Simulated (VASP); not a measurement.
Input of a VASP 6.6.1 run:

Contents of INCAR:

```
PREC = Accurate
ENCUT = 520
EDIFF = 1E-6
ISMEAR = 0
SIGMA = 0.1
LREAL = F
LASPH = T
NELM = 100
ALGO = Normal
ISIF = 2
LWAVE = F
LCHARG = T
LDIPOL = T
IDIPOL = 3
DIPOL = 0.5 0.5 0.322
GGA = PE
IVDW = 12
LELF = T
LVHAR = T
LVACPOTAV = T
NBANDS = 30
```

Contents of KPOINTS:

```
regular mesh
0
Gamma
  9 9 1
```

File POSCAR:

```
Si4Ni2Cl
1.0
    3.8050033500      0.0000000000      0.0000000000
   -1.9025016750      3.2952295626      0.0000000000
    0.0000000000      0.0000000000     21.9577179380
Si Ni Cl
4 2 1
Direct
    0.0000000000      0.0000000000      0.1821682932
    0.3333333333      0.6666666667      0.2529127174
    0.6666666667      0.3333333333      0.3239192436
    0.0000000000      0.0000000000      0.3897362177
    0.6666666667      0.3333333333      0.2175405053
    0.3333333333      0.6666666667      0.3579573843
    0.0000000000      0.3333333333      0.5309166449
```

Potentials or basis: VASP PAW PBE potentials, release 64 (Si, Ni, Cl).

The run is started by

```sh
$ cat potpaw_PBE.64/Si/POTCAR potpaw_PBE.64/Ni/POTCAR potpaw_PBE.64/Cl/POTCAR > POTCAR
$ mpirun -np 1 vasp_std > vasp.out
```

(1) Predict the dispersion energy per atom.

(2) What does it give for the band gap on the k mesh?

(3) Estimate the largest force.

## Answers

(1) -0.287 eV.

(2) zero (an odd number of electrons rules out a gap without spin polarisation).

(3) 1.239 eV/Å.

Caveat: an odd number of electrons without spin polarisation forces a metal; a magnetic or distorted state may lie lower.

The PBE+D3(BJ) single point behind this (7 atoms in its input) took 7.6 min of wall time on one MPI rank of Intel Xeon 6975P-C (Granite Rapids). The host was shared with other jobs.
